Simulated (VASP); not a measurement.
A run of VASP 6.6.1 is set up as follows.

File INCAR:

```
PREC     = Accurate       # precision mode
ENCUT    = 520            # plane-wave cutoff, eV
EDIFF    = 1E-6           # SCF threshold, eV
ISMEAR   = 1              # smearing method
SIGMA    = 0.1            # smearing width, eV
LREAL    = Auto         
LASPH    = T              # aspherical terms in the spheres
NELM     = 100            # most SCF steps
ALGO     = Normal         # electronic algorithm
ISIF     = 2              # what is computed and relaxed
LWAVE    = F              # write WAVECAR
LCHARG   = T              # write CHGCAR
GGA      = PE             # functional
IVDW     = 12             # dispersion correction
LELF     = T              # ELF
LVHAR    = T            
NBANDS   = 172            # bands
LUSENCCL = F
```

Contents of KPOINTS:

```
Automatic mesh
0
Gamma
  4 4 1
```

POSCAR

```
Cu27O
1.0
    7.6579660000      0.0000000000      0.0000000000
    3.8289830000      6.6319930000      0.0000000000
    0.0000000000      0.0000000000     20.6684690000
Cu O
27 1
Direct
    0.1111109772      0.1111109436      0.1209569998
    0.4444440059      0.1111109436      0.1209569998
    0.7777780792      0.1111109436      0.1209569998
    0.1111110661      0.4444439251      0.1209569998
    0.4444440947      0.4444439251      0.1209569998
    0.7777780375      0.4444439251      0.1209569998
    0.1111110190      0.7777779621      0.1209569998
    0.4444440476      0.7777779621      0.1209569998
    0.7777779903      0.7777779621      0.1209569998
   -0.1111110190      0.2222220379      0.2217979958
    0.2222220097      0.2222220379      0.2217979958
    0.5555559524      0.2222220379      0.2217979958
   -0.1111110661      0.5555560749      0.2217979958
    0.2222219625      0.5555560749      0.2217979958
    0.5555559053      0.5555560749      0.2217979958
   -0.1111109772      0.8888890564      0.2217979958
    0.2222219208      0.8888890564      0.2217979958
    0.5555559941      0.8888890564      0.2217979958
   -0.0022603823     -0.0022643269      0.3201910601
    0.3393710280     -0.0121042046      0.3242489804
    0.6711796453     -0.0022601049      0.3201909633
   -0.0120789646      0.3393672159      0.3242632050
    0.3393851457      0.3393619384      0.3242531413
    0.6664416659      0.3337892546      0.3192667052
   -0.0022632621      0.6711998942      0.3201896570
    0.3337891788      0.6664304380      0.3192579963
    0.6664543090      0.6664348108      0.3192699953
    0.2222529449      0.2222027375      0.3761991273
```

Potentials or basis: VASP PAW PBE potentials, release 64 (Cu, O).

Launch:

```bash
$ cat potpaw_PBE.64/Cu/POTCAR potpaw_PBE.64/O/POTCAR > POTCAR
$ mpirun -np 1 vasp_std > vasp.out
```

What does it give for the band gap on the k mesh?

Zero (an odd number of electrons rules out a gap without spin polarisation).

What does it give for the dispersion energy per atom?

-0.376 eV.

Estimate the largest force.

0.226 eV/Å.

Forces in eV/Å, atoms in the order of the input:
```
Cu  -0.076 -0.044  0.101
Cu   0.076 -0.044  0.101
Cu   0.000  0.033  0.093
Cu   0.000  0.088  0.101
Cu  -0.046 -0.027  0.098
Cu   0.046 -0.027  0.098
Cu   0.029 -0.017  0.093
Cu   0.000  0.054  0.098
Cu  -0.029 -0.016  0.093
Cu   0.140  0.054 -0.096
Cu   0.000  0.000 -0.060
Cu  -0.139  0.054 -0.096
Cu   0.023 -0.148 -0.096
Cu  -0.023 -0.148 -0.096
Cu   0.000  0.000 -0.226
Cu   0.000  0.000 -0.193
Cu   0.117  0.094 -0.097
Cu  -0.117  0.093 -0.096
Cu   0.007  0.004  0.023
Cu   0.000 -0.060 -0.032
Cu  -0.007  0.004  0.023
Cu  -0.052  0.030 -0.034
Cu   0.053  0.031 -0.033
Cu   0.000 -0.004  0.025
Cu   0.000 -0.009  0.023
Cu  -0.003  0.002  0.026
Cu   0.003  0.002  0.025
O   -0.001  0.000  0.132
```

Caveat: there is no dipole correction, which matters where the two faces differ. With open d or f shells a metallic result of PBE can be an artefact of self-interaction; +U or a hybrid may open a gap.

Run time: the PBE+D3(BJ) single point behind this (28 atoms in its input) needed 13 min of wall time on one NVIDIA H100 GPU, with one MPI rank of AMD EPYC 7R13 (Zen 3). The host and GPU were shared with other jobs, which can slow a run.
